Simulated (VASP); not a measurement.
Here is a VASP 6.6.1 calculation.

Contents of INCAR:

```
SYSTEM = Al5O8
  PREC = Accurate
  ENCUT = 520
  EDIFF = 1E-6
  ISMEAR = -1
  SIGMA = 0.05
  LREAL = Auto
  LASPH = .TRUE.
  NELM = 100
  ALGO = Normal
  ISIF = 2
  LWAVE = .FALSE.
  LCHARG = .FALSE.
  GGA = CA
  NBANDS = 120
  NELECT = 188.0
```

KPOINTS

```
Automatic mesh
0
G
  2 2 2
  0 0 0
```

Contents of POSCAR:

```
Al5O8
1.0
   -4.7351000000     -2.7338110000      4.3003330000
    4.7351000000     -2.7338110000      4.3003330000
    0.0000000000      5.4676230000      4.3003330000
Al O
15 24
Direct
    0.3510686932      0.3537835250      0.3508399806
    0.1502855965      0.1483603996      0.1445664248
    0.6550414036      0.6503141540      0.6396859078
    0.8537641362      0.8578075566      0.8480161345
    0.6632360508      0.6632360508      0.1632360210
    0.1486918192      0.1486918192      0.6486917005
    0.3541199705      0.3541199705      0.8541199972
    0.8508399955      0.3510687130      0.8537834902
    0.6445664111      0.1502856144      0.6483603955
    0.1396859400      0.6550414763      0.1503140492
    0.3480162156      0.8537641407      0.3578074709
    0.3537835744      0.8508400252      0.8510685992
    0.1483604404      0.6445664339      0.6502855466
    0.6503140738      0.1396859984      0.1550413932
    0.8578075096      0.3480161641      0.3537641536
    0.5982915388      0.4033383172      0.7504344609
    0.7411895208      0.5781686765      0.4051405799
    0.4070006279      0.7506396218      0.5995315786
    0.4059291405      0.5962022076      0.2492424409
    0.2526707879      0.4011740930      0.5980091034
    0.5933252982      0.2454162784      0.4033522334
    0.0978748892      0.9022872564      0.7450878152
    0.2450879190      0.0978747662      0.4022872757
    0.9022873037      0.2450878781      0.5978747791
    0.9028095741      0.1186804110      0.2326231266
    0.7326231311      0.9028096108      0.6186803698
    0.1186804220      0.7326231054      0.4028095843
    0.0995315247      0.4070006383      0.2506396654
    0.2504344592      0.5982915266      0.9033383311
    0.9051406472      0.7411895163      0.0781686138
    0.9033523404      0.5933253083      0.7454163938
    0.7492424383      0.4059290975      0.0962022531
    0.0980092005      0.2526707705      0.9011740133
    0.5781686534      0.9051406286      0.2411894952
    0.7506396610      0.0995315534      0.9070006139
    0.4033383037      0.2504344580      0.0982915551
    0.4011741778      0.0980090915      0.7526707150
    0.2454163411      0.9033523931      0.0933253083
    0.5962023311      0.7492423936      0.9059290643
```

Potentials or basis: VASP PAW LDA potentials, release 64 (Al, O).

The run is started by

```sh
$ cat potpaw_LDA.64/Al/POTCAR potpaw_LDA.64/O/POTCAR > POTCAR
$ mpirun -np 1 vasp_std > vasp.out
```

Predict the largest force.

0.059 eV/Å.

Forces in eV/Å, atoms in the order of the input:
```
Al  -0.004  0.011 -0.005
Al  -0.005 -0.001  0.008
Al   0.000 -0.002 -0.006
Al  -0.007 -0.001  0.019
Al   0.000  0.000 -0.027
Al   0.000  0.000  0.007
Al   0.000  0.000 -0.017
Al  -0.007 -0.009 -0.005
Al   0.003 -0.004  0.008
Al   0.002  0.002 -0.006
Al   0.005 -0.006  0.019
Al   0.011 -0.002 -0.005
Al   0.002  0.005  0.008
Al  -0.002  0.001 -0.006
Al   0.003  0.007  0.019
O    0.012 -0.010  0.011
O    0.013  0.003  0.020
O    0.000  0.005 -0.007
O    0.008 -0.014  0.009
O    0.004  0.014 -0.001
O    0.000 -0.008  0.011
O   -0.020  0.007 -0.006
O    0.004 -0.021 -0.006
O    0.016  0.013 -0.006
O   -0.032  0.028 -0.041
O   -0.008 -0.042 -0.041
O    0.040  0.014 -0.041
O   -0.004 -0.003 -0.007
O    0.003  0.015  0.011
O   -0.009  0.010  0.020
O    0.007  0.004  0.011
O    0.009  0.014  0.009
O   -0.014 -0.004 -0.001
O   -0.004 -0.013  0.020
O    0.004 -0.002 -0.007
O   -0.015 -0.005  0.011
O    0.011 -0.010 -0.001
O   -0.007  0.005  0.011
O   -0.016  0.000  0.009
```

Caveat: the k points lie up to 0.45 Å⁻¹ apart; the cell carries a net charge on a neutralising background, which shifts energy and pressure.

Time and hardware: the LDA single point behind this (39 atoms in its input) needed 8.8 min on one MPI rank of AMD EPYC (Zen 4). The host was shared with other jobs, which can slow a run.
